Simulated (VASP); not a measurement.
# As in VASP: single point with PBE

Aim: the single point of As with PBE.

All numbers are computed with VASP 6.6.1; they aren't measurements. Logs are shortened: lines on timing, memory, paths and dates and some standing lists are left out, and cuts for length are marked.

### Step 1. The cell of the first run

The cell holds a slab with vacuum, 2 atoms: a = 3.628 Å, b = 3.628 Å, c = 22.880 Å, α = 90.00°, β = 90.00°, γ = 120.00°.

### Step 2. Single point, PBE

Contents of INCAR:

```
SYSTEM = As
PREC = Accurate
ENCUT = 400
EDIFF = 1E-6
ISMEAR = 0
SIGMA = 0.04
LREAL = .False.
LASPH = .True.
NELM = 120
ALGO = Normal
ISIF = 2
LWAVE = .False.
LCHARG = .False.
LDIPOL = .True.
IDIPOL = 3
DIPOL = 0.5 0.5 0.654
GGA = PE
NBANDS = 12
GGA_COMPAT = .False.
NELMDL = -8
```

Contents of KPOINTS:

```
regular mesh
0
Gamma
  12 12 1
  0 0 0
```

Contents of POSCAR:

```
As
1.0
    3.6284043587      0.0000000000      0.0000000000
   -1.8142021794      3.1422903499      0.0000000000
    0.0000000000      0.0000000000     22.8800000000
As
2
Direct
    0.0000000000      0.0000000000      0.6241094392
    0.6666666667      0.3333333333      0.6846476368
```

Potentials or basis: VASP PAW PBE potentials, release 64 (As).

Started as:

```
cat potpaw_PBE.64/As/POTCAR > POTCAR
mpirun -np 1 vasp_std > vasp.out
```

OUTCAR:

```text
SYSTEM = As
   PREC = Accurate
   ENCUT = 400
   EDIFF = 1E-6
   ISMEAR = 0
   LREAL = .False.
   LASPH = .True.
   NELM = 120
   ISIF = 2
   GGA = PE
   NELMDL = -8

 ion  position               nearest neighbor table
   1  0.000  0.000  0.624-   2 2.51   2 2.51   2 2.51
   2  0.667  0.333  0.685-   1 2.51   1 2.51   1 2.51

  LATTYP: Found a hexagonal cell.
 ALAT       =     3.6284043587
 C/A-ratio  =     6.3058021483

  Lattice vectors:

 A1 = (   3.6284043587,   0.0000000000,   0.0000000000)
 A2 = (  -1.8142021794,   3.1422903499,   0.0000000000)
 A3 = (   0.0000000000,   0.0000000000,  22.8800000000)

Analysis of symmetry for initial positions (statically):
=====================================================================
 Subroutine PRICEL returns:
 Original cell was already a primitive cell.

 Routine SETGRP: Setting up the symmetry group for a
 hexagonal supercell.

 Subroutine GETGRP returns: Found 12 space group operations
 (whereof  6 operations were pure point group operations)
 out of a pool of 24 trial point group operations.

The static configuration has the point symmetry C_3v.
 The point group associated with its full space group is D_3d.

Analysis of symmetry for dynamics (positions and initial velocities):
=====================================================================
 Subroutine PRICEL returns:
 Original cell was already a primitive cell.

 Routine SETGRP: Setting up the symmetry group for a
 hexagonal supercell.

 Subroutine GETGRP returns: Found 12 space group operations
 (whereof  6 operations were pure point group operations)
 out of a pool of 24 trial point group operations.

The dynamic configuration has the point symmetry C_3v.
 The point group associated with its full space group is D_3d.

 Subroutine INISYM returns: Found 12 space group operations
 (whereof  6 operations are pure point group operations),
 and found     1 'primitive' translations

----------------------------------------------------------------------------------------

                                     Primitive cell

  volume of cell :     260.8663

  direct lattice vectors                    reciprocal lattice vectors
     3.628404359  0.000000000  0.000000000     0.275603241  0.159119605  0.000000000
    -1.814202179  3.142290350  0.000000000     0.000000000  0.318239210  0.000000000
     0.000000000  0.000000000 22.880000000     0.000000000  0.000000000  0.043706294

  length of vectors
     3.628404359  3.628404359 22.880000000     0.318239210  0.318239210  0.043706294

  position of ions in fractional coordinates (direct lattice)
     0.000000000  0.000000000  0.624109439
     0.666666667  0.333333333  0.684647637

  ion indices of the primitive-cell ions
   primitive index   ion index
                 1           1
                 2           2

----------------------------------------------------------------------------------------

 KPOINTS: regular mesh

Automatic generation of k-mesh.
 Grid dimensions read from file:
 generate k-points for:   12   12    1

 Generating k-lattice:

  Cartesian coordinates                     Fractional coordinates (reciprocal lattice)
     0.022966937  0.013259967  0.000000000     0.083333333  0.000000000  0.000000000
     0.000000000  0.026519934  0.000000000     0.000000000  0.083333333  0.000000000
     0.000000000  0.000000000  0.043706294     0.000000000  0.000000000  1.000000000

  Length of vectors
     0.026519934  0.026519934  0.043706294

  Shift w.r.t. Gamma in fractional coordinates (k-lattice)
     0.000000000  0.000000000  0.000000000

 Subroutine IBZKPT returns following result:
 ===========================================

 Found     19 irreducible k-points:

 Following reciprocal coordinates:
            Coordinates               Weight
  0.000000  0.000000  0.000000      1.000000
  0.083333 -0.000000  0.000000      6.000000
  0.166667 -0.000000  0.000000      6.000000
  0.250000 -0.000000  0.000000      6.000000
  0.333333 -0.000000  0.000000      6.000000
  0.416667  0.000000  0.000000      6.000000
[... 11 lines left out ...]
  0.333333  0.250000  0.000000     12.000000
  0.333333  0.333333  0.000000      2.000000
   k-points           NKPTS =     19   k-points in BZ     NKDIM =     19   number of bands    NBANDS=     12
   number of dos      NEDOS =    301   number of ions     NIONS =      2
   total plane-waves  NPLWV =  86400
   dimension x,y,z NGX =    24 NGY =   24 NGZ =  150
   dimension x,y,z NGXF=    48 NGYF=   48 NGZF=  300
   ions per type =               2
   NGX,Y,Z   is equivalent  to a cutoff of  11.00, 11.00, 10.90 a.u.
   NGXF,Y,Z  is equivalent  to a cutoff of  21.99, 21.99, 21.80 a.u.
 SYSTEM =  As
   PREC   = accura    normal or accurate (medium, high low for compatibility)
   ISTART =      0    job   : 0-new  1-cont  2-samecut
   ICHARG =      2    charge: 1-file 2-atom 10-const
   ISPIN  =      1    spin polarized calculation?
   LNONCOLLINEAR =      F non collinear calculations
   LSORBIT =      F    spin-orbit coupling
   LASPH  =      T    aspherical Exc in radial PAW
   ENCUT  =  400.0 eV  29.40 Ry    5.42 a.u.   5.92  5.92 37.31*2*pi/ulx,y,z
   NELM   =    120;   NELMIN=  2; NELMDL= -8     # of ELM steps
   EDIFF  = 0.1E-05   stopping-criterion for ELM
   LREAL  =      F    real-space projection
   EDIFFG = 0.1E-04   stopping-criterion for IOM
   NSW    =      0    number of steps for IOM
   IBRION =     -1    ionic relax: 0-MD 1-quasi-New 2-CG
   NFREE  =      0    steps in history (QN), initial steepest desc. (CG)
   ISIF   =      2    stress and relaxation
   ISYM   =      2    0-nonsym 1-usesym 2-fastsym
   POTIM  = 0.5000    time-step for ionic-motion
   TEBEG  =    0.0;   TEEND  =   0.0 temperature during run
   PSTRESS=    0.0 pullay stress
   NELECT =      10.0000    total number of electrons
   NUPDOWN=      -1.0000    fix difference up-down
   EMIN   =  10.00;   EMAX   =-10.00  energy-range for DOS
   EFERMI =   0.00;   METHOD = LEGACY
   ISMEAR =     0;   SIGMA  =   0.04  broadening in eV -4-tet -1-fermi 0-gaus
   EFERMI_NEDOS =   21; number of points for ismear=-14 and -15
   IALGO  =     38    algorithm
   IMIX   =      4    mixing-type and parameters
     AMIX     =   0.40;   BMIX     =  1.00
     AMIX_MAG =   1.60;   BMIX_MAG =  1.00
  volume/ion in A,a.u.               =     130.43       880.21
  Fermi-wavevector in a.u.,A,eV,Ry     =   0.551995  1.043120  4.145681  0.304699
  Thomas-Fermi vector in A             =   1.584242
   LORBIT       =      0    0 simple, 1 ext, 2 COOP (PROOUT), +10 PAW based schemes
   GGA     = PE    functional components
   LHFCALC =     F    Hartree Fock is set to
   AEXX    =    0.0000 exact exchange contribution
   IVDW    =     0    specifies the selected vdW correction
   LEPSILON=     F    determine dielectric tensor
   LRPA    =     F    only Hartree local field effects (RPA)
 non-spin polarized calculation
 Gauss-broadening in eV      SIGMA  =   0.04
  energy-cutoff  :      400.00
  volume of cell :      260.87
 maximum number of plane-waves:      4773
 NGX is ok and might be reduce to    24

 number of electron      10.0000000 magnetization

 dipolmoment           0.000000      0.000000     -0.000000 electrons x Angstroem

 number of electron       9.9999997 magnetization

 dipolmoment           0.000000      0.000000      0.000001 electrons x Angstroem

 Free energy of the ion-electron system (eV)
  ---------------------------------------------------
  ext. energy  EPLUGINS =         0.00000000
  ---------------------------------------------------
  free energy    TOTEN  =        -9.33179549 eV

  energy without entropy =       -9.33179549  energy(sigma->0) =       -9.33179549

 E-fermi :  -3.6284     XC(G=0):  -2.2773

 val. band max:       -3.8388405232   @ k =   0.0000   0.0000   0.0000
 cond. band min:      -2.1434835078   @ k =   0.3333  -0.0000   0.0000
 fundamental gap:      1.6953570154
 Fermi energy:        -3.6283852970

 k-point     1 :       0.0000    0.0000    0.0000
  band No.  band energies     occupation
      1     -17.1605      2.00000
      2     -10.8723      2.00000
      3      -4.2286      2.00000
      4      -3.8388      2.00000
      5      -3.8388      2.00000
      6      -1.9510      0.00000
      7      -0.3268      0.00000
      8      -0.3268      0.00000
      9       1.1144      0.00000
     10       1.3404      0.00000
     11       1.9144      0.00000
     12       2.3378      0.00000

 k-point     2 :       0.0833   -0.0000    0.0000
  band No.  band energies     occupation
      1     -17.0701      2.00000
      2     -10.8657      2.00000
      3      -4.7126      2.00000
      4      -4.1875      2.00000
      5      -4.0388      2.00000
      6      -1.3137      0.00000
      7      -0.4428      0.00000
      8      -0.1186      0.00000
      9       1.2386      0.00000
     10       1.4494      0.00000
     11       2.0198      0.00000
     12       2.4461      0.00000

 k-point     3 :       0.1667   -0.0000    0.0000
  band No.  band energies     occupation
      1     -16.8015      2.00000
      2     -10.8943      2.00000
      3      -5.9874      2.00000
      4      -4.4842      2.00000
      5      -4.1038      2.00000
      6      -1.5554      0.00000
      7       0.2211      0.00000
      8       0.2977      0.00000
      9       1.5589      0.00000
     10       1.7768      0.00000
     11       2.3247      0.00000
     12       2.7562      0.00000

 k-point     4 :       0.2500   -0.0000    0.0000
  band No.  band energies     occupation
      1     -16.3648      2.00000
      2     -11.1132      2.00000
      3      -6.9386      2.00000
      4      -4.9571      2.00000
      5      -4.1333      2.00000
      6      -2.0470      0.00000
      7       0.5013      0.00000
      8       0.6123      0.00000
      9       1.9333      0.00000
     10       2.2932      0.00000
     11       2.8288      0.00000
     12       3.2285      0.00000

 k-point     5 :       0.3333   -0.0000    0.0000
  band No.  band energies     occupation
      1     -15.7864      2.00000
      2     -11.6749      2.00000
      3      -7.3156      2.00000
      4      -5.3419      2.00000
      5      -4.4823      2.00000
      6      -2.1435      0.00000
      7       0.0778      0.00000
      8       0.7324      0.00000
      9       2.5970      0.00000
     10       2.7655      0.00000
     11       3.4130      0.00000
     12       3.9349      0.00000
[... 153 lines left out ...]
      1     -14.5038      2.00000
      2     -12.9975      2.00000
      3      -7.4822      2.00000
      4      -6.1832      2.00000
      5      -5.2808      2.00000
      6      -1.0423      0.00000
      7      -0.1710      0.00000
      8       0.4361      0.00000
      9       3.0491      0.00000
     10       4.9166      0.00000
     11       5.0151      0.00000
     12       5.2299      0.00000

 k-point    17 :       0.2500    0.2500    0.0000
  band No.  band energies     occupation
      1     -14.9260      2.00000
      2     -12.4695      2.00000
      3      -7.4593      2.00000
      4      -6.6319      2.00000
      5      -4.7906      2.00000
      6      -1.0893      0.00000
      7      -0.2381      0.00000
      8       1.0574      0.00000
      9       3.6386      0.00000
     10       3.7681      0.00000
     11       4.3257      0.00000
     12       4.6469      0.00000

 k-point    18 :       0.3333    0.2500    0.0000
  band No.  band energies     occupation
      1     -14.3052      2.00000
      2     -13.1039      2.00000
      3      -7.8545      2.00000
      4      -6.1674      2.00000
      5      -5.2712      2.00000
      6      -1.4528      0.00000
      7       0.3457      0.00000
      8       0.8735      0.00000
      9       3.9208      0.00000
     10       4.5682      0.00000
     11       4.7742      0.00000
     12       5.1989      0.00000

 k-point    19 :       0.3333    0.3333    0.0000
  band No.  band energies     occupation
      1     -13.6909      2.00000
      2     -13.6909      2.00000
      3      -8.0779      2.00000
      4      -5.7022      2.00000
      5      -5.7022      2.00000
      6      -1.6880      0.00000
      7       0.8084      0.00000
      8       0.8084      0.00000
      9       4.3031      0.00000
     10       5.0429      0.00000
     11       5.0429      0.00000
     12       5.8444      0.00000

------------------------ aborting loop because EDIFF is reached ----------------------------------------

 vacuum level on the upper side and lower side of the slab       (xc-potential included)        -0.008        -0.008

  FORCE on cell =-STRESS in cart. coord.  units (eV):
  Direction    XX          YY          ZZ          XY          YZ          ZX
  --------------------------------------------------------------------------------------
  -------------------------------------------------------------------------------------
  Total       -0.2070902     -0.2070902      0.1038278      0.0000000      0.0000000     -0.0000000
  in kB       -1.2718974     -1.2718974      0.6376848      0.0000000      0.0000000     -0.0000000
  external PRESSURE =      -0.6353700 kB  Pullay stress =       0.0000000 kB

 VOLUME and BASIS-vectors are now :
 -----------------------------------------------------------------------------
  energy-cutoff  :      400.00
  volume of cell :      260.87
      direct lattice vectors                 reciprocal lattice vectors
     3.628404359  0.000000000  0.000000000     0.275603241  0.159119605  0.000000000
    -1.814202179  3.142290350  0.000000000     0.000000000  0.318239210  0.000000000
     0.000000000  0.000000000 22.880000000     0.000000000  0.000000000  0.043706294

 POSITION                                       TOTAL-FORCE (eV/Angst)
 -----------------------------------------------------------------------------------
      0.00000      0.00000     14.27962         0.000000     -0.000000     -0.079888
      1.81420      1.04743     15.66474        -0.000000      0.000000      0.079888
 -----------------------------------------------------------------------------------
    total drift:                               -0.000000      0.000000      0.000002

  FREE ENERGIE OF THE ION-ELECTRON SYSTEM (eV)
  ---------------------------------------------------
  free  energy   TOTEN  =        -9.3317954937 eV

  energy  without entropy=       -9.3317954937  energy(sigma->0) =       -9.33179549

 vacuum level on the upper side and lower side of the slab         1.613         1.614
```

It took 53 s on 1 thread of Intel Xeon 8481C, shared host; peak memory 0.27 GiB.

Results:

- Free energy: -9.3318 eV
- Largest force: 0.080 eV/Å
- Band gap on the k mesh: 1.70 eV (least direct gap 1.89 eV)

Forces in eV/Å, atoms in the order of the input:
```
As   0.000  0.000 -0.080
As   0.000  0.000  0.080
```
